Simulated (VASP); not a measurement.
# Ti in VASP: single point with PBE

Aim: the single point of Ti with PBE.

Everything below comes from runs of VASP 6.6.1. Logs are shortened: lines on timing, memory, paths and dates and some standing lists are left out, and cuts for length are marked.

## (1) The cell of the first run

The cell holds a slab with vacuum, 12 atoms: a = 5.876 Å, b = 4.650 Å, c = 21.284 Å, α = 90.00°, β = 90.00°, γ = 90.00°.

## (2) Single point, PBE

INCAR

```
  ALGO = Normal
  DIPOL = 0.5 0.5 0.325
  EDIFF = 1E-6
  ENCUT = 400
  GGA = PE
  GGA_COMPAT = F
  IDIPOL = 3
  ISIF = 2
  ISMEAR = 0
  LASPH = T
  LCHARG = F
  LDIPOL = T
  LREAL = F
  LWAVE = F
  NBANDS = 84
  NELM = 120
  NELMDL = -8
  PREC = Accurate
  SIGMA = 0.1
```

KPOINTS

```
k-points
0
Gamma
  5 6 1
```

POSCAR

```
Ti
1.0
    5.8763264168      0.0000000000      0.0000000000
    0.0000000000      4.6504654182      0.0000000000
    0.0000000000      0.0000000000     21.2842241976
Ti
12
Direct
    0.0000000000      0.7500000000      0.1879326191
    0.5000000000      0.7500000000      0.1879326191
    0.2500000000      0.2500000000      0.2277825405
    0.7500000000      0.2500000000      0.2277825405
    0.2500000000      0.7500000000      0.3074823831
    0.7500000000      0.7500000000      0.3074823831
    0.0000000000      0.2500000000      0.3461291962
    0.5000000000      0.2500000000      0.3461291962
    0.0000000000      0.7500000000      0.4220680052
    0.5000000000      0.7500000000      0.4220680052
    0.2500000000      0.2500000000      0.4596937199
    0.7500000000      0.2500000000      0.4596937199
```

Potentials or basis: VASP PAW PBE potentials, release 64 (Ti_sv).

Started as:

```console
> cat potpaw_PBE.64/Ti_sv/POTCAR > POTCAR
> mpirun -np 1 vasp_std > vasp.out
```

OUTCAR:

```text
EDIFF = 1E-6
   ENCUT = 400
   GGA = PE
   ISIF = 2
   ISMEAR = 0
   LASPH = T
   LREAL = F
   NELM = 120
   NELMDL = -8
   PREC = Accurate

 ion  position               nearest neighbor table
   1  0.000  0.750  0.188-   3 2.88   4 2.88   3 2.88   4 2.88
   2  0.500  0.750  0.188-   3 2.88   4 2.88   3 2.88   4 2.88
   3  0.250  0.250  0.228-   5 2.88   5 2.88   1 2.88   1 2.88   2 2.88   2 2.88   8 2.92   7 2.92

   4  0.750  0.250  0.228-   6 2.88   6 2.88   1 2.88   1 2.88   2 2.88   2 2.88   8 2.92   7 2.92

   5  0.250  0.750  0.307-   9 2.85  10 2.85   7 2.87   8 2.87   7 2.87   8 2.87   3 2.88   3 2.88

   6  0.750  0.750  0.307-   9 2.85  10 2.85   7 2.87   8 2.87   7 2.87   8 2.87   4 2.88   4 2.88

   7  0.000  0.250  0.346-  11 2.83  12 2.83   9 2.83   9 2.83   5 2.87   5 2.87   6 2.87   6 2.87
                             3 2.92   4 2.92
   8  0.500  0.250  0.346-  11 2.83  12 2.83  10 2.83  10 2.83   5 2.87   5 2.87   6 2.87   6 2.87
                             3 2.92   4 2.92
   9  0.000  0.750  0.422-   7 2.83   7 2.83   5 2.85   6 2.85  12 2.86  11 2.86  11 2.86  12 2.86

  10  0.500  0.750  0.422-   8 2.83   8 2.83   5 2.85   6 2.85  12 2.86  11 2.86  11 2.86  12 2.86

  11  0.250  0.250  0.460-   7 2.83   8 2.83   9 2.86  10 2.86   9 2.86  10 2.86
  12  0.750  0.250  0.460-   7 2.83   8 2.83   9 2.86  10 2.86   9 2.86  10 2.86

  LATTYP: Found a simple orthorhombic cell.
 ALAT       =     4.6504654182
 B/A-ratio  =     1.2635996375
 C/A-ratio  =     4.5767944246

  Lattice vectors:

 A1 = (   0.0000000000,  -4.6504654182,   0.0000000000)
 A2 = (   5.8763264168,   0.0000000000,   0.0000000000)
 A3 = (   0.0000000000,   0.0000000000,  21.2842241976)

Analysis of symmetry for initial positions (statically):
=====================================================================
 Subroutine PRICEL returns following result:

  LATTYP: Found a simple orthorhombic cell.
 ALAT       =     2.9381632084
 B/A-ratio  =     1.5827798146
 C/A-ratio  =     7.2440578307

  Lattice vectors:

 A1 = (   2.9381632084,   0.0000000000,   0.0000000000)
 A2 = (   0.0000000000,   4.6504654182,   0.0000000000)
 A3 = (   0.0000000000,   0.0000000000,  21.2842241976)

   2 primitive cells build up your supercell.

 Routine SETGRP: Setting up the symmetry group for a
 simple orthorhombic supercell.

 Subroutine GETGRP returns: Found  4 space group operations
 (whereof  2 operations were pure point group operations)
 out of a pool of  8 trial point group operations.

[... 141 lines left out ...]
   IMIX   =      4    mixing-type and parameters
     AMIX     =   0.40;   BMIX     =  1.00
     AMIX_MAG =   1.60;   BMIX_MAG =  1.00
  volume/ion in A,a.u.               =      48.47       327.10
  Fermi-wavevector in a.u.,A,eV,Ry     =   1.027959  1.942560 14.377260  1.056699
  Thomas-Fermi vector in A             =   2.161930
   LORBIT       =      0    0 simple, 1 ext, 2 COOP (PROOUT), +10 PAW based schemes
   GGA     = PE    functional components
   LHFCALC =     F    Hartree Fock is set to
   AEXX    =    0.0000 exact exchange contribution
   IVDW    =     0    specifies the selected vdW correction
   LEPSILON=     F    determine dielectric tensor
   LRPA    =     F    only Hartree local field effects (RPA)
 non-spin polarized calculation
 Gauss-broadening in eV      SIGMA  =   0.10
  energy-cutoff  :      400.00
  volume of cell :      581.65
 maximum number of plane-waves:     10633
 NGX is ok and might be reduce to    40

 dipolmoment           0.000000      0.000000     -0.001209 electrons x Angstroem

 number of electron     144.0000082 magnetization

 dipolmoment           0.000000      0.000000      0.019903 electrons x Angstroem

 Free energy of the ion-electron system (eV)
  ---------------------------------------------------
  ext. energy  EPLUGINS =         0.00000000
  ---------------------------------------------------
  free energy    TOTEN  =       -87.11289568 eV

  energy without entropy =      -87.00248495  energy(sigma->0) =      -87.05769032

 E-fermi :   0.6701     XC(G=0):  -5.0945

 val. band max:        0.6498453079   @ k =   0.4000   0.3333   0.0000
 cond. band min:       0.6718662540   @ k =   0.0000   0.5000   0.0000
 fundamental gap:      0.0220209462
 Fermi energy:         0.6701098596

 k-point     1 :       0.0000    0.0000    0.0000
  band No.  band energies     occupation
      1     -56.3761      2.00000
      2     -56.3318      2.00000
      3     -56.3082      2.00000
      4     -56.2586      2.00000
      5     -56.1610      2.00000
      6     -56.0987      2.00000
[... 1033 lines left out ...]
     83       1.1223      0.00000
     84       1.1492      0.00000

------------------------ aborting loop because EDIFF is reached ----------------------------------------

 vacuum level on the upper side and lower side of the slab       (xc-potential included)        -0.164        -0.284

  FORCE on cell =-STRESS in cart. coord.  units (eV):
  Direction    XX          YY          ZZ          XY          YZ          ZX
  --------------------------------------------------------------------------------------
  -------------------------------------------------------------------------------------
  Total       -6.8164966     -6.2440486     -3.1819037      0.0000000      0.0000000      0.0000000
  in kB      -18.7763706    -17.1995348     -8.7647082      0.0000000      0.0000000      0.0000000
  external PRESSURE =     -14.9135379 kB  Pullay stress =       0.0000000 kB

 VOLUME and BASIS-vectors are now :
 -----------------------------------------------------------------------------
  energy-cutoff  :      400.00
  volume of cell :      581.65
      direct lattice vectors                 reciprocal lattice vectors
     5.876326417  0.000000000  0.000000000     0.170174345  0.000000000  0.000000000
     0.000000000  4.650465418  0.000000000     0.000000000  0.215032241  0.000000000
     0.000000000  0.000000000 21.284224198     0.000000000  0.000000000  0.046983155

 POSITION                                       TOTAL-FORCE (eV/Angst)
 -----------------------------------------------------------------------------------
      0.00000      3.48785      4.00000        -0.000000      0.000000      0.336606
      2.93816      3.48785      4.00000        -0.000000     -0.000000      0.336606
      1.46908      1.16262      4.84817         0.000000     -0.000000      0.081681
      4.40724      1.16262      4.84817         0.000000     -0.000000      0.081681
      1.46908      3.48785      6.54452         0.000000      0.000000     -0.398523
      4.40724      3.48785      6.54452         0.000000      0.000000     -0.398523
      0.00000      1.16262      7.36709         0.000000      0.000000     -0.014637
      2.93816      1.16262      7.36709         0.000000      0.000000     -0.014637
      0.00000      3.48785      8.98339         0.000000      0.000000      0.004988
      2.93816      3.48785      8.98339         0.000000     -0.000000      0.004988
      1.46908      1.16262      9.78422         0.000000      0.000000     -0.010116
      4.40724      1.16262      9.78422         0.000000      0.000000     -0.010116
 -----------------------------------------------------------------------------------
    total drift:                                0.000000      0.000000     -0.002420

  FREE ENERGIE OF THE ION-ELECTRON SYSTEM (eV)
  ---------------------------------------------------
  free  energy   TOTEN  =       -87.1128956841 eV

  energy  without entropy=      -87.0024849462  energy(sigma->0) =      -87.05769032

 vacuum level on the upper side and lower side of the slab         4.336         4.212
```

stdout:

```text
POSCAR found type information on POSCAR Ti
 POSCAR found :  1 types and      12 ions
 scaLAPACK will be used
 LDA part: xc-table for (Slater+PW92), standard interpolation
 POSCAR, INCAR and KPOINTS ok, starting setup
 FFT: planning ... GRIDC
 FFT: planning ... GRID_SOFT
 FFT: planning ... GRID
 WAVECAR not read
 entering main loop
```

Run time: 36 min. Hardware: 1 thread of Intel Xeon Platinum 8259CL at 2.50GHz (Skylake/Cascade Lake), shared host; peak memory 0.56 GiB.

What came out:

| Item | Value |
| --- | --- |
| Free energy | -87.1129 eV |
| Largest force | 0.399 eV/Å |
| Band gap on the k mesh | zero (bands 72 and 73 overlap by 0.30 eV) |

Forces on the atoms (eV/Å):
```
Ti   0.000  0.000  0.337
Ti   0.000  0.000  0.337
Ti   0.000  0.000  0.082
Ti   0.000  0.000  0.082
Ti   0.000  0.000 -0.399
Ti   0.000  0.000 -0.399
Ti   0.000  0.000 -0.015
Ti   0.000  0.000 -0.015
Ti   0.000  0.000  0.005
Ti   0.000  0.000  0.005
Ti   0.000  0.000 -0.010
Ti   0.000  0.000 -0.010
```

The gap in the log of VASP goes by the Fermi energy; the results here count the filled bands.